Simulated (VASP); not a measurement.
A run of VASP 6.6.1 is set up as follows.

File INCAR:

```
SYSTEM = SnTe
PREC = Accurate
ENCUT = 500
EDIFF = 1E-6
ISMEAR = -1
SIGMA = 0.02
LREAL = .FALSE.
LASPH = .TRUE.
NELM = 120
ALGO = Normal
ISIF = 2
LWAVE = .FALSE.
LCHARG = .FALSE.
GGA = PE
NBANDS = 17
GGA_COMPAT = .FALSE.
```

File KPOINTS:

```
Automatic mesh
0
G
  8 8 8
  0 0 0
```

POSCAR

```
SnTe
1.0
   -0.0637866069      3.1255437377      3.1255437377
    3.1255437377     -0.0637866069      3.1255437377
    3.1255437377      3.1255437377     -0.0637866069
Sn Te
1 1
Direct
    0.0000000000      0.0000000000      0.0000000000
    0.5000000000      0.5000000000      0.5000000000
```

Potentials or basis: VASP PAW PBE potentials, release 64 (Sn_d, Te).

Run with:

```sh
$ cat potpaw_PBE.64/Sn_d/POTCAR potpaw_PBE.64/Te/POTCAR > POTCAR
$ mpirun -np 1 vasp_std > vasp.out
```

(1) What does it give for the band gap on the k mesh?

(2) What does it give for the pressure?

Answers

(1) zero (bands 10 and 11 overlap by 0.12 eV).

(2) 1.9 GPa.

Caveat: the cell differs from its parent crystal (strain along [111] -3.0%); semilocal functionals underestimate gaps, and a narrow one can read as zero; spin-orbit coupling is left out, which moves the levels of the heavy elements.

Run time: the PBE single point behind this (2 atoms in its input) needed 27 s (wall time) on one MPI rank of Intel Xeon 8481C. The host was shared, so the time is rough.
